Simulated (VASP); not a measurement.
The system is Al2Pt.

```
CELL_PARAMETERS angstrom
0.00000 2.95500 2.95500
2.95500 0.00000 2.95500
2.95500 2.95500 0.00000
ATOMIC_POSITIONS crystal
Al 0.25000 0.25000 0.25000
Al 0.75000 0.75000 0.75000
Pt 0.00000 0.00000 0.00000
```

* Program: VASP 6.6.1
* Task: relaxation of cell and atoms
* Functional: PBE
* Potentials or basis: VASP PAW PBE potentials, release 64 (Al, Pt)
* Cutoff: 500 eV
* k mesh: 12 × 12 × 12
* Occupations: gaussian, width 0.1 eV
* Spin: no spin polarisation

At the start: pressure 2.3 GPa; volume 17.20 Å³/atom.

Task: Where does the relaxation end?

Result: Over 3 steps the energy falls by 2.1 meV/atom and the volume is 17.50 Å³/atom (+1.7 %); space group Fm-3m (No. 225, to 0.1 Å) before and after.

The path:
| step | energy change (eV) | largest force (eV/Å) | pressure (GPa) | volume (Å³) |
| --- | --- | --- | --- | --- |
| 1 | 0.0000 | 0.0000 | 2.31 | 51.61 |
| 2 | 0.0010 | 0.0000 | -2.31 | 53.48 |
| 3 | -0.0063 | 0.0000 | 0.01 | 52.50 |

Final structure:
```
Al Pt
1.0
     0.00000    2.97188    2.97188
     2.97188    0.00000    2.97188
     2.97188    2.97188    0.00000
Al Pt
2 1
Direct
  0.25000 0.25000 0.25000
  0.75000 0.75000 0.75000
  0.00000 0.00000 0.00000
```

Cost: the PBE cell relaxation behind this (3 atoms in its input) took 58 s (wall time) on one MPI rank of Intel Xeon 8481C. The command was `mpirun -np 1 vasp_std > vasp.out`. The host was shared, so the time is rough.
